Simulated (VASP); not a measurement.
Set up this calculation in VASP 6.6.1, as the native input.

```
Task                   : relaxation of cell and atoms
Functional             : PBE
Potentials or basis    : VASP PAW PBE potentials, release 64 (Zn)
Cutoff                 : 600 eV
k mesh                 : 18 × 18 × 18
Occupations            : fermi-dirac, width 0.08 eV
Spin                   : no spin polarisation
Target pressure        : 22 GPa
Dipole correction      : no
Further INCAR settings : ALGO = Normal; EDIFF = 1e-07; IBRION = 2; EDIFFG = -0.005; NSW = 60; ISIF = 3
```

The structure of Zn lies in POSCAR:

```
Zn
1.0
   -1.4614355521      1.4614355521      1.4614355521
    1.4614355521     -1.4614355521      1.4614355521
    1.4614355521      1.4614355521     -1.4614355521
Zn
1
Direct
    0.0000000000      0.0000000000      0.0000000000
```

This isn't the form of Zn at room conditions, which is hcp.

One way to write it, as run:

INCAR

```
SYSTEM = Zn
  PREC = Accurate
  ENCUT = 600
  EDIFF = 1E-7
  ISMEAR = -1
  SIGMA = 0.08
  LREAL = .False.
  LASPH = .True.
  NELM = 60
  ALGO = Normal
  ISIF = 3
  LWAVE = .False.
  LCHARG = .False.
  GGA = PE
  IBRION = 2
  NSW = 60
  EDIFFG = -0.005
  PSTRESS = 220.0
```

KPOINTS

```
regular mesh
0
Gamma
  18 18 18
  0 0 0
```

Potentials or basis: VASP PAW PBE potentials, release 64 (Zn).

Launch:

```sh
$ cat potpaw_PBE.64/Zn/POTCAR > POTCAR
$ mpirun -np 1 vasp_std > vasp.out
```

Results of the run:

* Relaxed volume: 12.62 Å³/atom
* Relaxed cell: a = 2.540 Å, b = 2.540 Å, c = 2.540 Å, α = 109.47°, β = 109.47°, γ = 109.47°
* Space group after relaxing (to 0.1 Å): Im-3m (No. 229)
* Energy change on relaxing (the run minimises the enthalpy): -19.3 meV/atom
* Ionic steps: 3
* Pressure after relaxing: 22.0 GPa
* Band gap on the k mesh: zero (bands 6 and 7 overlap by 5.13 eV)

Caveat: the cell is relaxed towards a set pressure, so the run minimises the enthalpy, not the energy.

Run time: 62 s on 1 thread of Intel Xeon 8259CL, on a shared host, peak memory 0.15 GiB.
